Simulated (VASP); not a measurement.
Input of a VASP 6.6.1 run:

INCAR

```
SYSTEM = Tl5Ga
  PREC = Accurate
  ENCUT = 520
  EDIFF = 1E-6
  ISMEAR = 0
  SIGMA = 0.1
  LREAL = .False.
  LASPH = .True.
  NELM = 100
  ALGO = Fast
  ISIF = 2
  LWAVE = .False.
  LCHARG = .False.
  GGA = PE
  NBANDS = 48
```

KPOINTS

```
Automatic mesh
0
Gamma
  6 6 6
  0 0 0
```

POSCAR

```
Tl5Ga
1.0
    6.4101073805      0.0000000000      0.0000000000
   -3.2050536902      5.5513158325      0.0000000000
    0.0000000000      0.0000000000      8.8380938584
Tl Ga
5 1
Direct
    0.0000000000      0.0000000000      0.3161232068
    0.0000000000      0.0000000000      0.6838767932
    0.5000000000      0.0000000000      0.0000000000
    0.0000000000      0.5000000000      0.0000000000
    0.5000000000      0.5000000000      0.0000000000
    0.0000000000      0.0000000000      0.0000000000
```

Potentials or basis: VASP PAW PBE potentials, release 64 (Tl_d, Ga_d).

The run is started by

```console
$ cat potpaw_PBE.64/Tl_d/POTCAR potpaw_PBE.64/Ga_d/POTCAR > POTCAR
$ mpirun -np 1 vasp_std > vasp.out
```

Question: Predict the band gap on the k mesh.

Answer: Zero (bands 39 and 40 overlap by 2.10 eV).

Question: Predict the pressure.

Answer: 0.0 GPa.

Caveat: spin-orbit coupling is left out, which moves the levels of the heavy elements.

Cost: the PBE single point behind this (6 atoms in its input) took 7.2 min on one MPI rank of Intel Xeon Platinum 8488C (Sapphire Rapids). The host was shared with other jobs.
